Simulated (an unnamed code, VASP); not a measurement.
MoS2: VASP beside the unnamed code

File POSCAR:

```
MoS2
1.0
    3.1842713585      0.0000000000      0.0000000000
   -1.5921356792      2.7576598890      0.0000000000
    0.0000000000      0.0000000000     28.4188140530
Mo S
3 6
Direct
    0.6666666667      0.3333333333      0.0000000000
    0.3333333333      0.6666666667      0.7714360451
    0.3333333333      0.6666666667      0.2285639549
    0.3333333333      0.6666666667      0.0581561999
    0.6666666667      0.3333333333      0.8295967138
    0.6666666667      0.3333333333      0.2866983997
    0.3333333333      0.6666666667      0.9488813915
    0.6666666667      0.3333333333      0.7203391917
    0.6666666667      0.3333333333      0.1774408776
```

File INCAR.step1:

```
SYSTEM = MoS2
ALGO     = Normal         ! electronic algorithm
EDIFF    = 1E-4           ! SCF threshold, eV
ENCUT    = 520            ! plane-wave cutoff, eV
GGA      = PE             ! functional
ISMEAR   = 0              ! smearing method
LASPH    = .TRUE.         ! aspherical terms in the spheres
LCHARG   = .FALSE.        ! write CHGCAR
LREAL    = .FALSE.        ! projectors in reciprocal space
LWAVE    = .TRUE.         ! write WAVECAR
NBANDS   = 49             ! bands
NELM     = 80             ! most SCF steps
PREC     = Accurate       ! precision mode
SIGMA    = 0.05           ! smearing width, eV
```

Contents of INCAR.step2:

```
SYSTEM = MoS2
ALGO     = Normal         ! electronic algorithm
EDIFF    = 1E-6           ! SCF threshold, eV
ENCUT    = 520            ! plane-wave cutoff, eV
ISIF     = 2              ! what is computed and relaxed
ISMEAR   = 0              ! smearing method
ISTART   = 1            
LASPH    = .TRUE.         ! aspherical terms in the spheres
LCHARG   = .FALSE.        ! write CHGCAR
LMIXTAU  = .TRUE.       
LREAL    = .FALSE.        ! projectors in reciprocal space
LWAVE    = .FALSE.        ! write WAVECAR
METAGGA  = R2SCAN         ! meta-GGA
NBANDS   = 49             ! bands
NELM     = 80             ! most SCF steps
PREC     = Accurate       ! precision mode
SIGMA    = 0.05           ! smearing width, eV
```

KPOINTS

```
k-points
0
G
  12 12 1
  0 0 0
```

Input for the unnamed code:

```yaml
crystal:
  lattice:
    - [3.1842713585, 0.0, 0.0]
    - [-1.5921356792, 2.757659889, 0.0]
    - [0.0, 0.0, 28.418814053]
  atoms:
    - { symbol: Mo, position: [0.6666666667, 0.3333333333, 0.0] }
    - { symbol: Mo, position: [0.3333333333, 0.6666666667, 0.7714360451] }
    - { symbol: Mo, position: [0.3333333333, 0.6666666667, 0.2285639549] }
    - { symbol: S, position: [0.3333333333, 0.6666666667, 0.0581561999] }
    - { symbol: S, position: [0.6666666667, 0.3333333333, 0.8295967138] }
    - { symbol: S, position: [0.6666666667, 0.3333333333, 0.2866983997] }
    - { symbol: S, position: [0.3333333333, 0.6666666667, 0.9488813915] }
    - { symbol: S, position: [0.6666666667, 0.3333333333, 0.7203391917] }
    - { symbol: S, position: [0.6666666667, 0.3333333333, 0.1774408776] }
basis:
  ecutwfc: 500
kpoints:
  mp_grid: { grid: [12, 12, 1] }
hamiltonian:
  xc: r2scan
scf:
  occupations: { method: gaussian, width: 0.05 }
output:
  forces: true
  stress: true
  eigenvalues: true
```

Change from the starting cell: all S atoms moved -0.100 Å, as atom 4 towards its neighbour atom 7 (S) at 3.105 Å.

Alike in both runs: task single point; functional r2SCAN; k mesh 12 × 12 × 1; occupations gaussian, width 0.05 eV; no spin polarisation.

```csv
,VASP,unnamed code
version,VASP 6.6.1,unnamed code
potentials or method,"VASP PAW PBE potentials, release 64 (Mo_sv, S)","scalar-relativistic, plane waves, PAW"
plane-wave cutoff (eV),520,500
valence electrons in the cell,78,78
```

```tsv
	VASP	unnamed code	unnamed code less VASP
gap on the k mesh at the Fermi level (eV)	1.00	0.97	-0.024
least direct gap on the mesh (eV)	1.56	1.54	-0.018
rms of the force components (eV/Å)	1.265	1.267	+0.0013
```

VASP's potentials were made for PBE, not for r2SCAN. Atom by atom the forces differ by 0.002 eV/Å (rms over components). The functional is the same, so the differences come from potentials, cutoffs and numerics.

Cost of the runs:

|  | VASP | unnamed code |
| --- | --- | --- |
| wall time | not given | 23 s |
| run on | 1 core | 2 threads |
| processor | virtual AMD Turin | virtual AMD Turin (Zen 5) |
| launch command | `mpirun -np 1 vasp_std > vasp.out` | `dft run input.yaml --threads 2 --pin off --max-ram 5120MiB --backend cpu --events-out ev --progress --plain --runs-dir out` |

Each run was timed once on a host shared with other jobs, which can slow it. A run may also have computed things that aren't shown. The unnamed code was a development build. These times show the scale of the cost.
